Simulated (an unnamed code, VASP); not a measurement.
**Two plane-wave programs on Sn3O2**

```
Sn O
1.0
     3.32620    0.00000    0.00000
    -1.66310    2.88057    0.00000
     0.00000    0.00000   10.30479
Sn O
3 2
Direct
  0.00000 0.00000 0.00000
  0.33333 0.66667 0.65562
  0.66667 0.33333 0.34438
  0.33333 0.66667 0.22657
  0.66667 0.33333 0.77343
```

Alike in both runs: functional PBE; k mesh 12 × 12 × 4; occupations gaussian, width 0.1 eV; no spin polarisation.

The unnamed code relaxed the structure, and its values are those at the end. VASP's run is a single point on that final structure, the one shown.

|  | VASP | unnamed code |
| --- | --- | --- |
| version | VASP 6.6.1 | unnamed code |
| potentials or method | VASP PAW PBE potentials, release 64 (Sn_d, O) | scalar-relativistic, plane waves, PAW |
| plane-wave cutoff (eV) | 520 | 420 |
| valence electrons in the cell | 54 | 54 |

```tsv
	VASP	unnamed code	unnamed code less VASP
gap on the k mesh at the Fermi level (eV)	none	none	-
pressure (GPa)	0.1	0.0	-0.06
rms of the force components (eV/Å)	0.024	0.001	-0.0232
```

A gap of «none» marks a metal or a gap that the smearing closes.

Time and hardware:

|  | unnamed code | VASP |
| --- | --- | --- |
| wall time | 129 s | not given |
| run on | 1 thread | 1 core |
| processor | Intel Xeon Platinum 8375C (Ice Lake) | Intel Xeon 6975P-C (Granite Rapids) |
| launch command | `dft run input.yaml --threads 1 --pin off --max-ram 2560MiB --backend cpu --events-out ev --progress --plain --runs-dir out` | `mpirun -np 1 vasp_std > vasp.out` |

Each run was timed once on a shared host, so it is rough. The unnamed code's time covers its whole relaxation, of 10 steps. The unnamed code was a development build.
